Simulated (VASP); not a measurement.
Input of a VASP 6.6.1 run:

Contents of INCAR:

```
  ALGO = Normal
  DIPOL = 0.5 0.5 0.336
  EDIFF = 1E-7
  ENCUT = 520
  GGA = PE
  IDIPOL = 3
  ISIF = 2
  ISMEAR = 0
  LASPH = True
  LCHARG = False
  LDIPOL = True
  LREAL = False
  LWAVE = False
  NBANDS = 37
  NELM = 60
  PREC = Accurate
  SIGMA = 0.1
```

File KPOINTS:

```
k-points
0
Gamma
  9 9 1
```

The input POSCAR:

```
V4O
1.0
    2.9971751491      0.0000000000      0.0000000000
    0.0000000000      2.9971751491      0.0000000000
    0.0000000000      0.0000000000     21.3333819395
V O
4 1
Direct
    0.5000000000      0.5000000000      0.1874995728
    0.0000000000      0.0000000000      0.2577457053
    0.5000000000      0.5000000000      0.3267158760
    0.0000000000      0.0000000000      0.3906263884
    0.3750000000      0.3750000000      0.5195323447
```

Potentials or basis: VASP PAW PBE potentials, release 64 (V_sv, O).

The run is started by

```sh
$ cat potpaw_PBE.64/V_sv/POTCAR potpaw_PBE.64/O/POTCAR > POTCAR
$ mpirun -np 1 vasp_std > vasp.out
```

(1) What does it give for the largest force?

(2) Estimate the band gap on the k mesh.

## Answers

(1) 2.138 eV/Å.

(2) zero (bands 29 and 30 overlap by 0.42 eV).

Caveat: the run has no spin polarisation.

Run time: the PBE single point behind this (5 atoms in its input) took 4.7 min (wall time) on one MPI rank of AMD EPYC 9R45 (Zen 5). The host was shared with other jobs, which can slow a run.
